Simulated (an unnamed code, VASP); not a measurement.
**B in VASP and in the unnamed code**

```xyz
1
Lattice="1.7657 0.0000 0.0000 0.0000 2.0905 0.0000 -0.7063 0.0000 1.9213" Properties=species:S:1:pos:R:3 pbc="T T T"
B    -0.3531    1.0452    0.9607
```

Alike in both runs: task relaxation of cell and atoms; functional PBE; k mesh 10 × 8 × 8; occupations gaussian, width 0.1 eV; no spin polarisation.

```csv
,VASP,unnamed code
version,VASP 6.6.1,unnamed code
potentials or method,"VASP PAW PBE potentials, release 64 (B), cutoff 600 eV","scalar-relativistic, plane waves, PAW"
valence electrons in the cell,3,3
```

```csv
,VASP,unnamed code,unnamed code less VASP
"gap on the k mesh at the Fermi level, each at its own relaxed structure (eV)",none,none,-
relaxed volume (Å³/atom),9.03,11.76,+2.731
relaxed length of the cell vector where the two differ most in proportion (Å),3.344,4.433,+1.0887
```

A gap of «none» marks a metal or a gap that the smearing closes. One of these differences is far larger than is usual between the two programs; its cause wasn't traced.

The k mesh is coarse, so the values compare programs but aren't converged. Noted on VASP's run: the volume moved by over 15 %.

Cost of the runs:

- unnamed code: 32 s of wall time on 1 thread of an Intel Xeon 6975P-C (Granite Rapids), started by `dft run input.yaml --threads 1 --pin off --max-ram 2560MiB --backend cpu --events-out ev --progress --plain --runs-dir out`.

Each time is that of a single run on a host shared with other jobs, which can slow it. The unnamed code's time covers its whole relaxation, of 52 steps. The unnamed code was a development build. These times show the scale of the cost.
